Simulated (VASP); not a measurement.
# Rh (I4/mmm) in VASP: notebook

Rh is run at these levels: LDA; tasks: electric field gradients.

All numbers are computed with VASP 6.6.1; they aren't measurements. Logs are shortened: lines on timing, memory, paths and dates and some standing lists are left out, and cuts for length are marked.

### Step 1. The cell of the first run

It takes space group I4/mmm (No. 139, tetragonal). Conventional cell: a = 2.689 Å, b = 2.689 Å, c = 3.879 Å, α = 90.00°, β = 90.00°, γ = 90.00°. Within 3.5 Å of Rh (site symmetry 4/mmm) lie 12 Rh at 2.69 to 2.72 Å.

### Step 2. Electric field gradients, LDA (zz strain of +2 %)

INCAR reads:

```
ALGO = Normal ; EDIFF = 1E-8
ENCUT = 400 ; GGA_COMPAT = False
ISIF = 2 ; ISMEAR = -1
LASPH = True ; LCHARG = False
LEFG = True ; LREAL = False
LWAVE = False ; NBANDS = 14
NELM = 120 ; PREC = Accurate
SIGMA = 0.03
```

KPOINTS reads:

```
k-points
0
Gamma
  16 16 16
```

POSCAR reads:

```
Rh
1.0
    0.0000000000      1.9015500000      1.9395810000
    1.9015500000      0.0000000000      1.9395810000
    1.9015500000      1.9015500000      0.0000000000
Rh
1
Direct
    0.0000000000      0.0000000000      0.0000000000
```

Potentials or basis: VASP PAW LDA potentials, release 64 (Rh_pv).

Started as:

```
> cat potpaw_LDA.64/Rh_pv/POTCAR > POTCAR
> mpirun -np 1 vasp_std > vasp.out
```

OUTCAR:

```text
EDIFF = 1E-8
   ENCUT = 400
   ISIF = 2
   ISMEAR = -1
   LASPH = True
   LREAL = False
   NELM = 120
   PREC = Accurate

 ion  position               nearest neighbor table
   1  0.000  0.000  0.000-

  LATTYP: Found a body centered tetragonal cell.
 ALAT       =     2.6891977995
 C/A-ratio  =     1.4424978336

  Lattice vectors:

 A1 = (  -1.9015500000,   0.0000000000,   1.9395810000)
 A2 = (   1.9015500000,   0.0000000000,   1.9395810000)
 A3 = (   0.0000000000,   1.9015500000,  -1.9395810000)

Analysis of symmetry for initial positions (statically):
=====================================================================
 Subroutine PRICEL returns:
 Original cell was already a primitive cell.

 Routine SETGRP: Setting up the symmetry group for a
 body centered tetragonal supercell.

 Subroutine GETGRP returns: Found 16 space group operations
 (whereof 16 operations were pure point group operations)
 out of a pool of 16 trial point group operations.

The static configuration has the point symmetry D_4h.

Analysis of symmetry for dynamics (positions and initial velocities):
=====================================================================
 Subroutine PRICEL returns:
 Original cell was already a primitive cell.

 Routine SETGRP: Setting up the symmetry group for a
 body centered tetragonal supercell.

 Subroutine GETGRP returns: Found 16 space group operations
 (whereof 16 operations were pure point group operations)
 out of a pool of 16 trial point group operations.

The dynamic configuration has the point symmetry D_4h.

 Subroutine INISYM returns: Found 16 space group operations
 (whereof 16 operations are pure point group operations),
 and found     1 'primitive' translations

----------------------------------------------------------------------------------------

                                     Primitive cell

  volume of cell :      14.0266

  direct lattice vectors                    reciprocal lattice vectors
     0.000000000  1.901550000  1.939581000    -0.262943388  0.262943388  0.257787636
     1.901550000  0.000000000  1.939581000     0.262943388 -0.262943388  0.257787636
     1.901550000  1.901550000  0.000000000     0.262943388  0.262943388 -0.257787636

  length of vectors
     2.716222903  2.716222903  2.689197800     0.452474216  0.452474216  0.452474216

  position of ions in fractional coordinates (direct lattice)
     0.000000000  0.000000000  0.000000000

  ion indices of the primitive-cell ions
   primitive index   ion index
                 1           1

----------------------------------------------------------------------------------------

 KPOINTS: k-points

Automatic generation of k-mesh.
 Grid dimensions read from file:
 generate k-points for:   16   16   16

 Generating k-lattice:

  Cartesian coordinates                     Fractional coordinates (reciprocal lattice)
    -0.016433962  0.016433962  0.016111727     0.062500000  0.000000000  0.000000000
     0.016433962 -0.016433962  0.016111727     0.000000000  0.062500000  0.000000000
     0.016433962  0.016433962 -0.016111727     0.000000000  0.000000000  0.062500000

  Length of vectors
     0.028279638  0.028279638  0.028279638

  Shift w.r.t. Gamma in fractional coordinates (k-lattice)
     0.000000000  0.000000000  0.000000000

 Subroutine IBZKPT returns following result:
 ===========================================

 Found    349 irreducible k-points:

 Following reciprocal coordinates:
            Coordinates               Weight
  0.000000  0.000000  0.000000      1.000000
  0.062500  0.000000  0.000000      8.000000
  0.125000  0.000000  0.000000      8.000000
  0.187500  0.000000  0.000000      8.000000
  0.250000  0.000000  0.000000      8.000000
  0.312500  0.000000  0.000000      8.000000
[... 16 lines left out ...]
 -0.125000  0.062500  0.000000      8.000000
 -0.062500  0.062500  0.000000      4.000000
 [... further k-points ...]
   k-points           NKPTS =    349   k-points in BZ     NKDIM =    349   number of bands    NBANDS=     14
   number of dos      NEDOS =    301   number of ions     NIONS =      1
   total plane-waves  NPLWV =   5832
   dimension x,y,z NGX =    18 NGY =   18 NGZ =   18
   dimension x,y,z NGXF=    36 NGYF=   36 NGZF=   36
   ions per type =               1
   NGX,Y,Z   is equivalent  to a cutoff of  11.02, 11.02, 11.13 a.u.
   NGXF,Y,Z  is equivalent  to a cutoff of  22.03, 22.03, 22.26 a.u.
 SYSTEM =  unknown system
   PREC   = accura    normal or accurate (medium, high low for compatibility)
   ISTART =      0    job   : 0-new  1-cont  2-samecut
   ICHARG =      2    charge: 1-file 2-atom 10-const
   ISPIN  =      1    spin polarized calculation?
   LNONCOLLINEAR =      F non collinear calculations
   LSORBIT =      F    spin-orbit coupling
   LASPH  =      T    aspherical Exc in radial PAW
   ENCUT  =  400.0 eV  29.40 Ry    5.42 a.u.   4.43  4.43  4.39*2*pi/ulx,y,z
   NELM   =    120;   NELMIN=  2; NELMDL= -5     # of ELM steps
   EDIFF  = 0.1E-07   stopping-criterion for ELM
   LREAL  =      F    real-space projection
   EDIFFG = 0.1E-06   stopping-criterion for IOM
   NSW    =      0    number of steps for IOM
   IBRION =     -1    ionic relax: 0-MD 1-quasi-New 2-CG
   NFREE  =      0    steps in history (QN), initial steepest desc. (CG)
   ISIF   =      2    stress and relaxation
   ISYM   =      2    0-nonsym 1-usesym 2-fastsym
   POTIM  = 0.5000    time-step for ionic-motion
   TEBEG  =    0.0;   TEEND  =   0.0 temperature during run
   PSTRESS=    0.0 pullay stress
   NELECT =      15.0000    total number of electrons
   NUPDOWN=      -1.0000    fix difference up-down
   EMIN   =  10.00;   EMAX   =-10.00  energy-range for DOS
   EFERMI =   0.00;   METHOD = LEGACY
   ISMEAR =    -1;   SIGMA  =   0.03  broadening in eV -4-tet -1-fermi 0-gaus
   EFERMI_NEDOS =   21; number of points for ismear=-14 and -15
   IALGO  =     38    algorithm
   IMIX   =      4    mixing-type and parameters
     AMIX     =   0.40;   BMIX     =  1.00
     AMIX_MAG =   1.60;   BMIX_MAG =  1.00
  volume/ion in A,a.u.               =      14.03        94.66
  Fermi-wavevector in a.u.,A,eV,Ry     =   1.674123  3.163634 38.132897  2.802689
  Thomas-Fermi vector in A             =   2.758974
   LORBIT       =      0    0 simple, 1 ext, 2 COOP (PROOUT), +10 PAW based schemes
   GGA     = CA    functional components
   LHFCALC =     F    Hartree Fock is set to
   AEXX    =    0.0000 exact exchange contribution
   IVDW    =     0    specifies the selected vdW correction
   LEPSILON=     F    determine dielectric tensor
   LRPA    =     F    only Hartree local field effects (RPA)
 non-spin polarized calculation
  energy-cutoff  :      400.00
  volume of cell :       14.03
 maximum number of plane-waves:       269
 NGX is ok and might be reduce to    18

 number of electron      15.0000002 magnetization

 Free energy of the ion-electron system (eV)
  ---------------------------------------------------
  ext. energy  EPLUGINS =         0.00000000
  ---------------------------------------------------
  free energy    TOTEN  =        -8.64277824 eV

  energy without entropy =       -8.63818119  energy(sigma->0) =       -8.64047971

 E-fermi :  11.3311     XC(G=0): -14.2246

 val. band max:       11.3254679637   @ k =  -0.3750  -0.0000   0.2500
 cond. band min:      11.3326667317   @ k =   0.3125   0.1875   0.0000
 fundamental gap:      0.0071987680
 Fermi energy:        11.3310867813

 k-point     1 :       0.0000    0.0000    0.0000
  band No.  band energies     occupation
      1     -34.7906      2.00000
      2     -34.7826      2.00000
      3     -34.7826      2.00000
      4       3.4574      2.00000
      5       8.1881      2.00000
      6       8.4014      2.00000
      7       8.4014      2.00000
      8      10.2605      2.00000
      9      10.5152      2.00000
     10      27.3137      0.00000
     11      31.7675      0.00000
     12      32.2146      0.00000
     13      32.7923      0.00000
     14      32.7923      0.00000

 k-point     2 :       0.0625    0.0000    0.0000
  band No.  band energies     occupation
      1     -34.8134      2.00000
      2     -34.7919      2.00000
      3     -34.7859      2.00000
      4       3.6121      2.00000
      5       8.1917      2.00000
      6       8.3902      2.00000
      7       8.4614      2.00000
      8      10.2314      2.00000
      9      10.4777      2.00000
     10      27.5344      0.00000
     11      31.6944      0.00000
     12      31.7782      0.00000
     13      32.6815      0.00000
     14      33.0167      0.00000

 k-point     3 :       0.1250    0.0000    0.0000
  band No.  band energies     occupation
      1     -34.8908      2.00000
      2     -34.8042      2.00000
      3     -34.7956      2.00000
      4       4.0508      2.00000
      5       8.0870      2.00000
      6       8.4826      2.00000
      7       8.6139      2.00000
      8      10.1839      2.00000
      9      10.3994      2.00000
     10      28.0965      0.00000
     11      30.0814      0.00000
     12      31.7688      0.00000
     13      33.2699      0.00000
     14      33.6596      0.00000
[... 324 lines left out ...]
 k-point    23 :      -0.1250    0.0625    0.0000
  band No.  band energies     occupation
      1     -34.9396      2.00000
      2     -34.8303      2.00000
      3     -34.7948      2.00000
      4       4.3821      2.00000
      5       7.9800      2.00000
      6       8.5665      2.00000
      7       8.7207      2.00000
      8      10.1511      2.00000
      9      10.4015      2.00000
     10      28.4496      0.00000
     11      29.4688      0.00000
     12      31.7687      0.00000
     13      32.6093      0.00000
     14      34.6739      0.00000

 k-point    24 :      -0.0625    0.0625    0.0000
  band No.  band energies     occupation
      1     -34.8520      2.00000
      2     -34.8105      2.00000
      3     -34.7872      2.00000
      4       3.8677      2.00000
      5       8.1894      2.00000
      6       8.3887      2.00000
      7       8.5434      2.00000
      8      10.3023      2.00000
      9      10.3211      2.00000
     10      27.8764      0.00000
     11      31.0269      0.00000
     12      31.7700      0.00000
     13      32.2843      0.00000
     14      33.6589      0.00000

 [... further k-points ...]

------------------------ aborting loop because EDIFF is reached ----------------------------------------

  FORCE on cell =-STRESS in cart. coord.  units (eV):
  Direction    XX          YY          ZZ          XY          YZ          ZX
  --------------------------------------------------------------------------------------
  -------------------------------------------------------------------------------------
  Total       -1.3118427     -1.3118427     -1.7019948      0.0000000      0.0000000     -0.0000000
  in kB     -149.8438544   -149.8438544   -194.4085685      0.0000000      0.0000000     -0.0000000
  external PRESSURE =    -164.6987591 kB  Pullay stress =       0.0000000 kB

 VOLUME and BASIS-vectors are now :
 -----------------------------------------------------------------------------
  energy-cutoff  :      400.00
  volume of cell :       14.03
      direct lattice vectors                 reciprocal lattice vectors
     0.000000000  1.901550000  1.939581000    -0.262943388  0.262943388  0.257787636
     1.901550000  0.000000000  1.939581000     0.262943388 -0.262943388  0.257787636
     1.901550000  1.901550000  0.000000000     0.262943388  0.262943388 -0.257787636

 POSITION                                       TOTAL-FORCE (eV/Angst)
 -----------------------------------------------------------------------------------
      0.00000      0.00000      0.00000         0.000000     -0.000000      0.000000
 -----------------------------------------------------------------------------------
    total drift:                                0.000000     -0.000000     -0.000000

  FREE ENERGIE OF THE ION-ELECTRON SYSTEM (eV)
  ---------------------------------------------------
  free  energy   TOTEN  =        -8.6427782371 eV

  energy  without entropy=       -8.6381811854  energy(sigma->0) =       -8.64047971

 Electric field gradients (V/A^2)
---------------------------------------------------------------------
 ion       V_xx      V_yy      V_zz      V_xy      V_xz      V_yz
---------------------------------------------------------------------
   1      -0.732    -0.732     1.464     0.002     0.000     0.000
---------------------------------------------------------------------

 Electric field gradients after diagonalization (V/A^2)
 (convention: |V_zz| > |V_xx| > |V_yy|)
----------------------------------------------------------------------
 ion       V_xx      V_yy      V_zz     asymmetry (V_yy - V_xx)/ V_zz
----------------------------------------------------------------------
   1      -0.734    -0.730     1.464       0.003
----------------------------------------------------------------------

           NMR quadrupolar parameters

 Cq : quadrupolar parameter    Cq=e*Q*V_zz/h
 eta: asymmetry parameters     (V_yy - V_xx)/ V_zz
 Q  : nuclear electric quadrupole moment in mb (millibarn)
----------------------------------------------------------------------
 ion       Cq(MHz)       eta       Q (mb)
----------------------------------------------------------------------
   1       0.004       0.003       1.000
----------------------------------------------------------------------
```

It took 55 s on 1 thread of Intel Xeon 8481C, shared host; peak memory 0.15 GiB.

What came out:

| Quantity | Value |
| --- | --- |
| Free energy | -8.6428 eV |
| Pressure | -16.5 GPa |
| Band gap on the k mesh | zero (an odd number of electrons rules out a gap without spin polarisation) |
| Largest electric field gradient by atom | Rh +1.5 V/Å² |

Stress tensor (GPa, compression positive):
```
-14.98   0.00   0.00
  0.00 -14.98   0.00
  0.00   0.00 -19.44
```

Electric field gradients, principal values (V/Å²):
```tsv
atom	least	middle	greatest (by size)
1 Rh	-0.730	-0.734	1.464
```

Caveat: the cell differs from its parent crystal (zz strain of +2 %); the cell stands under tension; without QUAD_EFG the Cq values of the log hold for a quadrupole moment of 1 mb, not for the nuclei.

(Part 1 of 2 ends here.)
